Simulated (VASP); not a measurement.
## InAs: single point with r2SCAN

The system is InAs.

```
In As
1.0
     0.00000    2.84254    2.84254
     2.84254    0.00000    2.84254
     2.84254    2.84254    0.00000
In As
1 1
Direct
  0.50000 0.50000 0.50000
  0.00000 0.00000 0.00000
```

```json
{
 "Program": "VASP 6.6.1",
 "Task": "single point",
 "Functional": "r2SCAN",
 "Potentials or basis": "VASP PAW PBE potentials, release 64 (In_d, As)",
 "Cutoff": "520 eV",
 "k mesh": "14 × 14 × 14",
 "Occupations": "gaussian, width 0.05 eV",
 "Spin": "no spin polarisation",
 "Dipole correction": "no",
 "Further INCAR settings": "ALGO = Normal; EDIFF = 1e-06; NBANDS = 16"
}
```

* Pressure: 0.1 GPa
* Band gap on the k mesh: zero (bands 9 and 10 overlap by 2.80 eV)

Levels at points of the mesh, in eV from the Fermi level:
```
           k point  band 5  band 6  band 7  band 8  band 9  band 10  band 11  band 12  band 13  band 14
(0.00, 0.00, 0.00)  -14.83  -12.77   -0.22   -0.22   -0.22     0.10     7.72     7.72     7.72     8.30
(0.50, 0.00, 0.00)  -14.77  -10.93   -6.81    0.21    0.21     2.68     3.63     3.63     5.15    11.74
(0.50, 0.50, 0.00)  -14.74   -9.88   -5.01   -2.70   -2.39    -2.39     4.28    10.23    10.23    11.21
```

It took 2.3 min on 1 thread of Intel(R) Xeon(R) 6975P-C (Granite Rapids) (shared host), peak memory 0.22 GiB.

Caveat: the PAW data sets were made with another functional, which shifts forces and pressure a little; spin-orbit coupling is left out, which moves the levels of the heavy elements.
